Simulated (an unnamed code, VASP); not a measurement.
# CoOF6 in VASP and in the unnamed code

File POSCAR:

```
CoOF6
1.0
    5.2827090000      0.0000000000      0.0000000000
   -2.6413550000      4.5749650000      0.0000000000
   -2.6413550000      1.5249880000      4.5043840000
Co O F
1 1 6
Direct
    0.0000000000      0.0000000000      0.0000000000
    0.5000000000      0.5000000000      0.5000000000
    0.1680000000      0.2490000000      0.2520000000
    0.7510000000      0.6670000000      0.2520000000
    0.3330000000      0.8320000000      0.2520000000
    0.8320000000      0.7510000000      0.7480000000
    0.2490000000      0.3330000000      0.7480000000
    0.6670000000      0.1680000000      0.7480000000
```

The input INCAR.step1:

```
SYSTEM = CoOF6
  PREC = Accurate
  ENCUT = 520
  ISMEAR = 0
  SIGMA = 0.0118
  LREAL = .False.
  LASPH = .True.
  NELM = 150
  LMAXMIX = 4
  LDAU = .True.
  LDAUTYPE = 2
  LDAUL = 2 -1 -1
  LDAUU = 5 0 0
  LDAUJ = 0 0 0
  NBANDS = 38
  GGA = PE
  ALGO = Normal
  EDIFF = 1E-4
  LWAVE = .True.
  LCHARG = .False.
```

The input INCAR.step2:

```
SYSTEM = CoOF6
  PREC = Accurate
  ENCUT = 520
  EDIFF = 1E-6
  ISMEAR = 0
  SIGMA = 0.0118
  LREAL = .False.
  LASPH = .True.
  NELM = 150
  ALGO = Normal
  ISIF = 2
  LWAVE = .False.
  LCHARG = .True.
  LMAXMIX = 4
  LDAU = .True.
  LDAUTYPE = 2
  LDAUL = 2 -1 -1
  LDAUU = 5 0 0
  LDAUJ = 0 0 0
  LDAUPRINT = 1
  METAGGA = R2SCAN
  LMIXTAU = .True.
  LELF = .True.
  LVHAR = .True.
  NBANDS = 38
  ISTART = 1
```

KPOINTS

```
regular mesh
0
Gamma
  5 5 5
  0 0 0
```

Input for the unnamed code:

```yaml
crystal:
  lattice:
    - [5.282709, 0.0, 0.0]
    - [-2.641355, 4.574965, 0.0]
    - [-2.641355, 1.524988, 4.504384]
  atoms:
    - { symbol: Co, position: [0.0, 0.0, 0.0] }
    - { symbol: O, position: [0.5, 0.5, 0.5] }
    - { symbol: F, position: [0.168, 0.249, 0.252] }
    - { symbol: F, position: [0.751, 0.667, 0.252] }
    - { symbol: F, position: [0.333, 0.832, 0.252] }
    - { symbol: F, position: [0.832, 0.751, 0.748] }
    - { symbol: F, position: [0.249, 0.333, 0.748] }
    - { symbol: F, position: [0.667, 0.168, 0.748] }
  symmetry: { tolerance: 0.0003 }
kpoints:
  mp_grid: { grid: [5, 5, 5], shift: [0, 0, 0] }
magnetization:
  spin_polarized: false
scf:
  occupations: { method: gaussian, width: 0.0118 }
hamiltonian:
  pseudopotentials: { kind: paw }
  xc: r2scan
  hubbard: { sites: [{ species: Co, l: d, u_eff: 5.0 }], double_counting: fll }
basis:
  ecutwfc: 500
output:
  forces: true
  stress: true
  eigenvalues: true
```

Alike in both runs: task single point; functional r2SCAN; k mesh 5 × 5 × 5; occupations gaussian, width 0.0118 eV; no spin polarisation; Hubbard terms Co d U = 5.0 eV.

|  | VASP | unnamed code |
| --- | --- | --- |
| version | VASP 6.6.1 | unnamed code |
| potentials or method | VASP PAW PBE potentials, release 64 (Co, O, F) | PAW plane waves |
| plane-wave cutoff (eV) | 520 | 500 |
| valence electrons in the cell | 57 | 65 |

The unnamed code gave:

| Item | Value |
| --- | --- |
| gap on the k mesh at the Fermi level (eV) | none |
| pressure (GPa) | -12.3 |
| traceless stress, the component that is largest in VASP (GPa) | -0.96 |
| rms of the force components (eV/Å) | 0.324 |

Q: Which values does VASP return?

A: gap on the k mesh at the Fermi level (eV): none; pressure (GPa): -12.4; traceless stress, the component that is largest in VASP (GPa): -0.98; rms of the force components (eV/Å): 0.283.

VASP's potentials were made for PBE, not for r2SCAN. The programs project onto different local orbitals, so the same U acts differently, and such runs can settle in different states. Atom by atom the forces differ by 0.040 eV/Å (rms over components). A gap of «none» marks a metal or a gap that the smearing closes. VASP's potentials hold 57 valence electrons a cell and the unnamed code's 65, so a difference there can come from the potentials and not from the codes. The unnamed code's warnings: filled band counts differ across k points, structure snapped to symmetry.
